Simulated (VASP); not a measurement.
# TiRu4 (P-43m) in VASP: single point with PBE

Aim: the single point of TiRu4 with PBE.

All numbers are computed with VASP 6.6.1; they aren't measurements. Logs are shortened: lines on timing, memory, paths and dates and some standing lists are left out, and cuts for length are marked.

### Step 1. The cell of the first run

It takes space group P-43m (No. 215, cubic). Conventional cell: a = 4.373 Å, b = 4.373 Å, c = 4.373 Å, α = 90.00°, β = 90.00°, γ = 90.00°. Within 3.0 Å of Ti (site symmetry -43m) lie 4 Ru at 2.27 Å. Ru (site symmetry 3m) has 1 Ti at 2.27 Å and 3 Ru at 2.48 Å within 3.0 Å.

The cell was generated, and may not be a known phase.

### Step 2. Single point, PBE

Input file INCAR:

```
  PREC = Accurate
  ENCUT = 500
  EDIFF = 1E-6
  ISMEAR = 0
  SIGMA = 0.2
  LREAL = False
  LASPH = True
  NELM = 120
  ALGO = Normal
  ISIF = 2
  LWAVE = False
  LCHARG = False
  GGA = PE
  NBANDS = 42
  GGA_COMPAT = False
```

Input file KPOINTS:

```
Automatic mesh
0
Gamma
  4 4 4
```

Input file POSCAR:

```
TiRu4
1.0
    4.3730213380      0.0000000000      0.0000000000
    0.0000000000      4.3730213380      0.0000000000
    0.0000000000      0.0000000000      4.3730213380
Ti Ru
1 4
Direct
    0.0000000000      0.0000000000      0.0000000000
    0.2992847133      0.7007152867      0.7007152867
    0.7007152867      0.2992847133      0.7007152867
    0.7007152867      0.7007152867      0.2992847133
    0.2992847133      0.2992847133      0.2992847133
```

Potentials or basis: VASP PAW PBE potentials, release 64 (Ti_sv, Ru_pv).

Run with:

```sh
$ cat potpaw_PBE.64/Ti_sv/POTCAR potpaw_PBE.64/Ru_pv/POTCAR > POTCAR
$ mpirun -np 1 vasp_std > vasp.out
```

OUTCAR:

```text
PREC = Accurate
   ENCUT = 500
   EDIFF = 1E-6
   ISMEAR = 0
   LREAL = False
   LASPH = True
   NELM = 120
   ISIF = 2
   GGA = PE

 ion  position               nearest neighbor table
   1  0.000  0.000  0.000-   2 2.27   3 2.27   4 2.27   5 2.27
   2  0.299  0.701  0.701-   1 2.27   3 2.48   4 2.48   5 2.48   3 3.15   5 3.15   4 3.15   5 3.15
                             3 3.15   4 3.15
   3  0.701  0.299  0.701-   1 2.27   2 2.48   4 2.48   5 2.48   2 3.15   5 3.15   4 3.15   5 3.15
                             2 3.15   4 3.15
   4  0.701  0.701  0.299-   1 2.27   2 2.48   3 2.48   5 2.48   2 3.15   5 3.15   3 3.15   5 3.15
                             2 3.15   3 3.15
   5  0.299  0.299  0.299-   1 2.27   2 2.48   3 2.48   4 2.48   2 3.15   3 3.15   2 3.15   4 3.15
                             3 3.15   4 3.15

  LATTYP: Found a simple cubic cell.
 ALAT       =     4.3730213380

  Lattice vectors:

 A1 = (   4.3730213380,   0.0000000000,   0.0000000000)
 A2 = (   0.0000000000,   4.3730213380,   0.0000000000)
 A3 = (   0.0000000000,   0.0000000000,   4.3730213380)

Analysis of symmetry for initial positions (statically):
=====================================================================
 Subroutine PRICEL returns:
 Original cell was already a primitive cell.

 Routine SETGRP: Setting up the symmetry group for a
 simple cubic supercell.

 Subroutine GETGRP returns: Found 24 space group operations
 (whereof 24 operations were pure point group operations)
 out of a pool of 48 trial point group operations.

The static configuration has the point symmetry T_d .

Analysis of symmetry for dynamics (positions and initial velocities):
=====================================================================
 Subroutine PRICEL returns:
 Original cell was already a primitive cell.

 Routine SETGRP: Setting up the symmetry group for a
 simple cubic supercell.

 Subroutine GETGRP returns: Found 24 space group operations
 (whereof 24 operations were pure point group operations)
 out of a pool of 48 trial point group operations.

The dynamic configuration has the point symmetry T_d .

 Subroutine INISYM returns: Found 24 space group operations
 (whereof 24 operations are pure point group operations),
 and found     1 'primitive' translations

----------------------------------------------------------------------------------------

                                     Primitive cell

  volume of cell :      83.6267

  direct lattice vectors                    reciprocal lattice vectors
     4.373021338  0.000000000  0.000000000     0.228674850  0.000000000  0.000000000
     0.000000000  4.373021338  0.000000000     0.000000000  0.228674850  0.000000000
     0.000000000  0.000000000  4.373021338     0.000000000  0.000000000  0.228674850

  length of vectors
     4.373021338  4.373021338  4.373021338     0.228674850  0.228674850  0.228674850

  position of ions in fractional coordinates (direct lattice)
     0.000000000  0.000000000  0.000000000
     0.299284713  0.700715287  0.700715287
     0.700715287  0.299284713  0.700715287
     0.700715287  0.700715287  0.299284713
     0.299284713  0.299284713  0.299284713

  ion indices of the primitive-cell ions
   primitive index   ion index
                 1           1
                 2           2
                 3           3
                 4           4
                 5           5

----------------------------------------------------------------------------------------

 KPOINTS: Automatic mesh

Automatic generation of k-mesh.
 Grid dimensions read from file:
 generate k-points for:    4    4    4

 Generating k-lattice:

  Cartesian coordinates                     Fractional coordinates (reciprocal lattice)
     0.057168713  0.000000000  0.000000000     0.250000000  0.000000000  0.000000000
     0.000000000  0.057168713  0.000000000     0.000000000  0.250000000  0.000000000
     0.000000000  0.000000000  0.057168713     0.000000000  0.000000000  0.250000000

  Length of vectors
     0.057168713  0.057168713  0.057168713

  Shift w.r.t. Gamma in fractional coordinates (k-lattice)
     0.000000000  0.000000000  0.000000000

 Subroutine IBZKPT returns following result:
 ===========================================

 Found     10 irreducible k-points:

 Following reciprocal coordinates:
            Coordinates               Weight
  0.000000  0.000000  0.000000      1.000000
  0.250000  0.000000  0.000000      6.000000
  0.500000  0.000000  0.000000      3.000000
  0.250000  0.250000  0.000000     12.000000
  0.500000  0.250000  0.000000     12.000000
  0.500000  0.500000  0.000000      3.000000
  0.250000  0.250000  0.250000      8.000000
  0.500000  0.250000  0.250000     12.000000
  0.500000  0.500000  0.250000      6.000000
  0.500000  0.500000  0.500000      1.000000
   k-points           NKPTS =     10   k-points in BZ     NKDIM =     10   number of bands    NBANDS=     42
   number of dos      NEDOS =    301   number of ions     NIONS =      5
   total plane-waves  NPLWV =  32768
   dimension x,y,z NGX =    32 NGY =   32 NGZ =   32
   dimension x,y,z NGXF=    64 NGYF=   64 NGZF=   64
   ions per type =               1   4
   NGX,Y,Z   is equivalent  to a cutoff of  12.17, 12.17, 12.17 a.u.
   NGXF,Y,Z  is equivalent  to a cutoff of  24.33, 24.33, 24.33 a.u.
 SYSTEM =  unknown system
   PREC   = accura    normal or accurate (medium, high low for compatibility)
   ISTART =      0    job   : 0-new  1-cont  2-samecut
   ICHARG =      2    charge: 1-file 2-atom 10-const
   ISPIN  =      1    spin polarized calculation?
   LNONCOLLINEAR =      F non collinear calculations
   LSORBIT =      F    spin-orbit coupling
   LASPH  =      T    aspherical Exc in radial PAW
   ENCUT  =  500.0 eV  36.75 Ry    6.06 a.u.   7.97  7.97  7.97*2*pi/ulx,y,z
   NELM   =    120;   NELMIN=  2; NELMDL= -5     # of ELM steps
   EDIFF  = 0.1E-05   stopping-criterion for ELM
   LREAL  =      F    real-space projection
   EDIFFG = 0.1E-04   stopping-criterion for IOM
   NSW    =      0    number of steps for IOM
   IBRION =     -1    ionic relax: 0-MD 1-quasi-New 2-CG
   NFREE  =      0    steps in history (QN), initial steepest desc. (CG)
   ISIF   =      2    stress and relaxation
   ISYM   =      2    0-nonsym 1-usesym 2-fastsym
   POTIM  = 0.5000    time-step for ionic-motion
   TEBEG  =    0.0;   TEEND  =   0.0 temperature during run
   PSTRESS=    0.0 pullay stress
   NELECT =      68.0000    total number of electrons
   NUPDOWN=      -1.0000    fix difference up-down
   EMIN   =  10.00;   EMAX   =-10.00  energy-range for DOS
   EFERMI =   0.00;   METHOD = LEGACY
   ISMEAR =     0;   SIGMA  =   0.20  broadening in eV -4-tet -1-fermi 0-gaus
   EFERMI_NEDOS =   21; number of points for ismear=-14 and -15
   IALGO  =     38    algorithm
   IMIX   =      4    mixing-type and parameters
     AMIX     =   0.40;   BMIX     =  1.00
     AMIX_MAG =   1.60;   BMIX_MAG =  1.00
  volume/ion in A,a.u.               =      16.73       112.87
  Fermi-wavevector in a.u.,A,eV,Ry     =   1.528022  2.887542 31.767570  2.334850
  Thomas-Fermi vector in A             =   2.635838
   LORBIT       =      0    0 simple, 1 ext, 2 COOP (PROOUT), +10 PAW based schemes
   GGA     = PE    functional components
   LHFCALC =     F    Hartree Fock is set to
   AEXX    =    0.0000 exact exchange contribution
   IVDW    =     0    specifies the selected vdW correction
   LEPSILON=     F    determine dielectric tensor
   LRPA    =     F    only Hartree local field effects (RPA)
 non-spin polarized calculation
 Gauss-broadening in eV      SIGMA  =   0.20
  energy-cutoff  :      500.00
  volume of cell :       83.63
 maximum number of plane-waves:      2176
 NGX is ok and might be reduce to    32

 number of electron      68.0000019 magnetization

 Free energy of the ion-electron system (eV)
  ---------------------------------------------------
  ext. energy  EPLUGINS =         0.00000000
  ---------------------------------------------------
  free energy    TOTEN  =       -40.02597851 eV

  energy without entropy =      -39.89689027  energy(sigma->0) =      -39.96143439

 E-fermi :   9.0623     XC(G=0): -12.4332

 val. band max:        9.0023709459   @ k =   0.5000   0.2500   0.2500
 cond. band min:       9.1079627076   @ k =   0.2500   0.2500   0.2500
 fundamental gap:      0.1055917617
 Fermi energy:         9.0623157604

 k-point     1 :       0.0000    0.0000    0.0000
  band No.  band energies     occupation
      1     -46.9987      2.00000
      2     -34.0897      2.00000
      3     -33.6079      2.00000
      4     -33.6079      2.00000
      5     -33.6079      2.00000
      6     -33.5541      2.00000
[... 34 lines left out ...]
     41      12.6533      0.00000
     42      12.7195      0.00000

 k-point     2 :       0.2500    0.0000    0.0000
  band No.  band energies     occupation
      1     -46.9984      2.00000
      2     -34.1221      2.00000
      3     -33.6157      2.00000
      4     -33.6157      2.00000
      5     -33.6155      2.00000
      6     -33.5438      2.00000
[... 34 lines left out ...]
     41      12.4240      0.00000
     42      12.5729      0.00000

 k-point     3 :       0.5000    0.0000    0.0000
  band No.  band energies     occupation
      1     -46.9981      2.00000
      2     -34.1513      2.00000
      3     -33.6233      2.00000
      4     -33.6233      2.00000
      5     -33.6173      2.00000
      6     -33.5328      2.00000
[... 34 lines left out ...]
     41      12.5035      0.00000
     42      12.5035      0.00000

 k-point     4 :       0.2500    0.2500    0.0000
  band No.  band energies     occupation
      1     -46.9982      2.00000
      2     -34.1372      2.00000
      3     -33.6405      2.00000
      4     -33.6315      2.00000
      5     -33.6132      2.00000
      6     -33.5154      2.00000
[... 214 lines left out ...]
     41      11.8890      0.00000
     42      12.2239      0.00000

 k-point     9 :       0.5000    0.5000    0.2500
  band No.  band energies     occupation
      1     -46.9983      2.00000
      2     -34.1234      2.00000
      3     -33.6868      2.00000
      4     -33.6868      2.00000
      5     -33.6752      2.00000
      6     -33.4422      2.00000
[... 34 lines left out ...]
     41      11.7709      0.00000
     42      12.3849      0.00000

 k-point    10 :       0.5000    0.5000    0.5000
  band No.  band energies     occupation
      1     -46.9986      2.00000
      2     -34.0920      2.00000
      3     -33.7090      2.00000
      4     -33.7090      2.00000
      5     -33.7090      2.00000
      6     -33.4026      2.00000
[... 34 lines left out ...]
     41      11.9931      0.00000
     42      12.0300      0.00000

------------------------ aborting loop because EDIFF is reached ----------------------------------------

  FORCE on cell =-STRESS in cart. coord.  units (eV):
  Direction    XX          YY          ZZ          XY          YZ          ZX
  --------------------------------------------------------------------------------------
  -------------------------------------------------------------------------------------
  Total        0.4746221      0.4746221      0.4746221     -0.0000000      0.0000000     -0.0000000
  in kB        9.0931374      9.0931374      9.0931374     -0.0000000      0.0000000     -0.0000000
  external PRESSURE =       9.0931374 kB  Pullay stress =       0.0000000 kB

 VOLUME and BASIS-vectors are now :
 -----------------------------------------------------------------------------
  energy-cutoff  :      500.00
  volume of cell :       83.63
      direct lattice vectors                 reciprocal lattice vectors
     4.373021338  0.000000000  0.000000000     0.228674850  0.000000000  0.000000000
     0.000000000  4.373021338  0.000000000     0.000000000  0.228674850  0.000000000
     0.000000000  0.000000000  4.373021338     0.000000000  0.000000000  0.228674850

 POSITION                                       TOTAL-FORCE (eV/Angst)
 -----------------------------------------------------------------------------------
      0.00000      0.00000      0.00000        -0.000000      0.000000      0.000000
      1.30878      3.06424      3.06424        -0.031364      0.031364      0.031364
      3.06424      1.30878      3.06424         0.031364     -0.031364      0.031364
      3.06424      3.06424      1.30878         0.031364      0.031364     -0.031364
      1.30878      1.30878      1.30878        -0.031364     -0.031364     -0.031364
 -----------------------------------------------------------------------------------
    total drift:                                0.000000      0.000000      0.000000

  FREE ENERGIE OF THE ION-ELECTRON SYSTEM (eV)
  ---------------------------------------------------
  free  energy   TOTEN  =       -40.0259785090 eV

  energy  without entropy=      -39.8968902656  energy(sigma->0) =      -39.96143439
```

It took 36 s on 1 thread of Intel Xeon 8481C, shared host; peak memory 0.18 GiB.

Results:

* Free energy: -40.0260 eV
* Pressure: 0.9 GPa
* Largest force: 0.054 eV/Å
* Band gap on the k mesh: zero (bands 34 and 35 overlap by 0.76 eV)

Forces in eV/Å, atoms in the order of the input:
```
Ti   0.000  0.000  0.000
Ru  -0.031  0.031  0.031
Ru   0.031 -0.031  0.031
Ru   0.031  0.031 -0.031
Ru  -0.031 -0.031 -0.031
```

The gap in the log of VASP goes by the Fermi energy; the results here count the filled bands.